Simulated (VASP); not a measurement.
Crystal: PbS.

```
Pb S
1.0
     0.00000    2.96575    2.96575
     2.96575    0.00000    2.96575
     2.96575    2.96575    0.00000
Pb S
1 1
Direct
  0.00000 0.00000 0.00000
  0.50000 0.50000 0.50000
```

* Program: VASP 6.6.1
* Task: relaxation of cell and atoms
* Functional: r2SCAN
* Potentials or basis: VASP PAW PBE potentials, release 64 (Pb_d, S)
* Cutoff: 550 eV
* k mesh: 8 × 8 × 8
* Occupations: gaussian, width 0.02 eV
* Spin: no spin polarisation

At the start: pressure 1.3 GPa; volume 26.09 Å³/atom.

Question: Where does the relaxation end?

Answer: Over 3 steps the energy falls by 2.3 meV/atom and the volume is 26.65 Å³/atom (+2.2 %); space group Fm-3m (No. 225, to 0.1 Å) before and after.

Step by step:
```csv
step,energy change (eV),largest force (eV/Å),pressure (GPa),volume (Å³)
1,0.0000,0.0000,1.31,52.17
2,-0.0037,0.0000,-0.52,53.79
3,-0.0045,0.0000,0.00,53.30
```

Final structure:
```
CELL_PARAMETERS angstrom
0.00000 2.98696 2.98696
2.98696 0.00000 2.98696
2.98696 2.98696 0.00000
ATOMIC_POSITIONS crystal
Pb 0.00000 0.00000 0.00000
S 0.50000 0.50000 0.50000
```

Caveat: the PAW data sets were made with another functional, which shifts forces and pressure a little.

The r2SCAN cell relaxation behind this (2 atoms in its input) needed 3 min on one MPI rank of Intel Xeon 8481C. Command: `mpirun -np 1 vasp_std > vasp.out`. The host was shared, so the time is rough.
